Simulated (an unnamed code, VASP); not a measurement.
SrO in VASP and in the unnamed code

```
CELL_PARAMETERS angstrom
-3.71114 -0.00715 -0.04777
-0.08639 0.05599 -6.55004
-0.01431 -7.38162 0.06191
ATOMIC_POSITIONS crystal
Sr 0.51552 0.74916 0.73419
Sr 0.49703 0.78134 0.26881
Sr 0.47811 0.25279 0.74935
Sr 0.56247 0.25846 0.22895
O 0.96228 0.98713 0.77116
O 0.06273 0.99240 0.26225
O 0.47271 0.51948 0.47897
O 0.44915 0.45923 0.00633
```

Change from the starting cell: cell x2, atoms moved at random (sigma 0.15 Å) and cell strained at random (1.5 %), then relaxed without symmetry.

Alike in both runs: task relaxation of cell and atoms; functional PBE; k mesh 4 × 2 × 2; occupations gaussian, width 0.1 eV; no spin polarisation.

|  | VASP | unnamed code |
| --- | --- | --- |
| version | VASP 6.6.1 | unnamed code |
| potentials or method | VASP PAW PBE potentials, release 64 (Sr_sv, O) | scalar-relativistic, plane waves, PAW |
| plane-wave cutoff (eV) | 600 | 420 |
| valence electrons in the cell | 64 | 64 |

```csv
,VASP,unnamed code,unnamed code less VASP
"gap on the k mesh at the Fermi level, each at its own relaxed structure (eV)",3.22,3.33,+0.111
relaxed volume (Å³/atom),17.53,17.46,-0.070
relaxed length of the cell vector where the two differ most in proportion (Å),7.317,6.219,-1.0987
```

One of these differences is far larger than is usual between the two programs; its cause wasn't traced.

The k mesh is coarse, so the values compare programs but aren't converged. Noted on VASP's run: the volume moved by over 15 %.

How long it took:

- unnamed code: 126 s of wall time on 1 thread of an Arm Neoverse V2, started by `dft run input.yaml --threads 1 --pin off --max-ram 2560MiB --backend cpu --events-out ev --progress --plain --runs-dir out`.

Each run was timed once on a shared host, so it is rough. The unnamed code's time covers its whole relaxation, of 19 steps. The unnamed code was a development build. These times show the scale of the cost.
